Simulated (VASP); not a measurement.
Here is a VASP 6.6.1 calculation.

Contents of INCAR:

```
PREC = Accurate ; ENCUT = 500
EDIFF = 1E-6 ; ISMEAR = 0
SIGMA = 0.2 ; LREAL = False
LASPH = True ; NELM = 120
ALGO = Normal ; ISIF = 2
LWAVE = False ; LCHARG = False
GGA = PE ; NBANDS = 31
GGA_COMPAT = False
```

The input KPOINTS:

```
regular mesh
0
Gamma
  3 3 5
```

Contents of POSCAR:

```
Si7Mo
1.0
    6.3756682428      0.0000000000      0.0000000000
    0.0000000000      6.3756682428      0.0000000000
    0.0000000000      0.0000000000      3.0227851964
Si Mo
7 1
Direct
    0.2326477182      0.2326477182      0.5000000000
    0.7673522818      0.7673522818      0.5000000000
    0.2326477182      0.7673522818      0.5000000000
    0.7673522818      0.2326477182      0.5000000000
    0.0000000000      0.5000000000      0.0009438087
    0.5000000000      0.0000000000      0.9990561913
    0.5000000000      0.5000000000      0.5000000000
    0.0000000000      0.0000000000      0.0000000000
```

Potentials or basis: VASP PAW PBE potentials, release 64 (Si, Mo_sv).

Run with:

```console
$ cat potpaw_PBE.64/Si/POTCAR potpaw_PBE.64/Mo_sv/POTCAR > POTCAR
$ mpirun -np 1 vasp_std > vasp.out
```

Problem. What does it give for the largest force?

Solution. 0.008 eV/Å.

Problem. Estimate the band gap on the k mesh.

Solution. Zero (bands 21 and 22 overlap by 1.69 eV).

Problem. Estimate the pressure.

Solution. 0.0 GPa.

Stress tensor (GPa, compression positive):
```
 0.10  0.00  0.00
 0.00  0.10  0.00
 0.00  0.00 -0.16
```

Caveat: the k points lie up to 0.42 Å⁻¹ apart, too coarse for converged energies and pressures of a metal.

The PBE single point behind this (8 atoms in its input) took 24 s on one MPI rank of Intel Xeon 8481C. The host was shared with other jobs.
